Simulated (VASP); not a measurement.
Here is a VASP 6.6.1 calculation.

Contents of POSCAR:

```
H
1.0
   12.0000000000      0.0000000000      0.0000000000
    0.0000000000     12.3000000000      0.0000000000
    0.0000000000      0.0000000000     12.6000000000
H
2
Direct
    0.5000000000      0.5000000000      0.4705755676
    0.5000000000      0.5000000000      0.5294244324
```

INCAR.step1

```
ALGO = Normal ; EDIFF = 1E-4
ENCUT = 520 ; GGA = PE
ISMEAR = -1 ; LASPH = True
LCHARG = False ; LREAL = False
LWAVE = True ; NBANDS = 8
NELM = 80 ; PREC = Accurate
SIGMA = 0.01
```

File INCAR.step2:

```
ALGO = Normal ; EDIFF = 1E-6
ENCUT = 520 ; ISIF = 2
ISMEAR = -1 ; ISTART = 1
LASPH = True ; LCHARG = True
LELF = True ; LMIXTAU = True
LREAL = False ; LVHAR = True
LWAVE = False ; METAGGA = R2SCAN
NBANDS = 8 ; NELM = 80
PREC = Accurate ; SIGMA = 0.01
```

Contents of KPOINTS:

```
k-points
0
Gamma
  1 1 1
```

Potentials or basis: VASP PAW PBE potentials, release 64 (H).

Launch:

```console
$ cat potpaw_PBE.64/H/POTCAR > POTCAR
$ cp INCAR.step1 INCAR
$ mpirun -np 1 vasp_gam > vasp.out
$ cp INCAR.step2 INCAR
$ mpirun -np 1 vasp_gam > vasp.out
```

Task: Estimate the largest force.

Result: 0.004 eV/Å.

Task: What does it give for the gap between the frontier levels?

Result: 10.90 eV.

Forces in eV/Å, atoms in the order of the input:
```
H    0.000  0.000  0.004
H    0.000  0.000 -0.004
```

Caveat: the PAW data sets were made with another functional, which shifts forces and pressure a little.

Time and hardware: the r2SCAN single point behind this (2 atoms in its input) took 8.8 min on one MPI rank of Intel Xeon Platinum 8375C (Ice Lake). The host was shared with other jobs, which can slow a run.
